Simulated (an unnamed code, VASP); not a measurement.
**One calculation of NbP, two programs**

Contents of INCAR:

```
PREC     = Accurate       # precision mode
ENCUT    = 520            # plane-wave cutoff, eV
EDIFF    = 1E-6           # SCF threshold, eV
ISMEAR   = 0              # smearing method
SIGMA    = 0.15           # smearing width, eV
LREAL    = F              # projectors in reciprocal space
LASPH    = T              # aspherical terms in the spheres
NELM     = 80             # most SCF steps
ALGO     = Fast           # electronic algorithm
ISIF     = 2              # what is computed and relaxed
LWAVE    = F              # write WAVECAR
LCHARG   = F              # write CHGCAR
GGA      = PE             # functional
NBANDS   = 46             # bands
```

The input KPOINTS:

```
Automatic mesh
0
Gamma
  14 14 4
```

File POSCAR:

```
NbP
1.0
    0.0000000000     -3.3470468457      0.0000000000
   -3.3470468457      0.0000000000      0.0000000000
    0.0000000000      0.0000000000    -11.4279644616
Nb P
4 4
Direct
    0.0000000000      0.0041501913      0.2499653172
    0.5000000000      0.5041501913      0.7499653172
    1.0000000000      0.4723015644      0.4999653172
    0.5000000000     -0.0276984356      0.9999653172
    0.5000000000      0.4922060470      0.1674061078
    0.0000000000      0.9922060470      0.6674061078
    0.5000000000      0.0784273457      0.4174061078
    0.0000000000      0.5784273457      0.9174061078
```

Input for the unnamed code:

```yaml
crystal:
  lattice:
    - [0.0, -3.3470468457, 0.0]
    - [-3.3470468457, 0.0, 0.0]
    - [0.0, 0.0, -11.4279644616]
  atoms:
    - { symbol: Nb, position: [0.0, 0.0041501913, 0.2499653172] }
    - { symbol: Nb, position: [0.5, 0.5041501913, 0.7499653172] }
    - { symbol: Nb, position: [1.0, 0.4723015644, 0.4999653172] }
    - { symbol: Nb, position: [0.5, -0.0276984356, 0.9999653172] }
    - { symbol: P, position: [0.5, 0.492206047, 0.1674061078] }
    - { symbol: P, position: [0.0, 0.992206047, 0.6674061078] }
    - { symbol: P, position: [0.5, 0.0784273457, 0.4174061078] }
    - { symbol: P, position: [0.0, 0.5784273457, 0.9174061078] }
basis:
  ecutwfc: 420
kpoints:
  mp_grid: { grid: [14, 14, 4] }
hamiltonian:
  xc: pbe
scf:
  occupations: { method: gaussian, width: 0.15 }
output:
  forces: true
  stress: true
  eigenvalues: true
```

Change from the starting cell: mode 13 (320.3 1/cm) frozen in, largest displacement +0.263 Å.

Alike in both runs: task single point; functional PBE; k mesh 14 × 14 × 4; occupations gaussian, width 0.15 eV; no spin polarisation.

```csv
,VASP,unnamed code
version,VASP 6.6.1,unnamed code
potentials or method,"VASP PAW PBE potentials, release 64 (Nb_sv, P)","scalar-relativistic, plane waves, PAW"
plane-wave cutoff (eV),520,420
valence electrons in the cell,72,72
```

|  | VASP | unnamed code | unnamed code less VASP |
| --- | --- | --- | --- |
| gap on the k mesh at the Fermi level (eV) | none | none | - |
| pressure (GPa) | 3.5 | 3.9 | +0.39 |
| traceless stress, the component that is largest in VASP (GPa) | 3.45 | 3.47 | +0.022 |
| rms of the force components (eV/Å) | 1.354 | 1.358 | +0.0047 |

Atom by atom the forces differ by 0.005 eV/Å (rms over components). A gap of «none» marks a metal or a gap that the smearing closes.

How long it took:

|  | unnamed code | VASP |
| --- | --- | --- |
| wall time | 13 s | not given |
| run on | 2 threads | 1 core |
| processor | AMD EPYC 9R45 (Zen 5) | virtual AMD Turin |
| launch command | `dft run input.yaml --threads 2 --pin off --max-ram 5120MiB --backend cpu --events-out ev --progress --plain --runs-dir out` | `mpirun -np 1 vasp_std > vasp.out` |

Each time is that of a single run on a shared host, so it is rough. A run may also have computed things that aren't shown. The unnamed code was a development build.
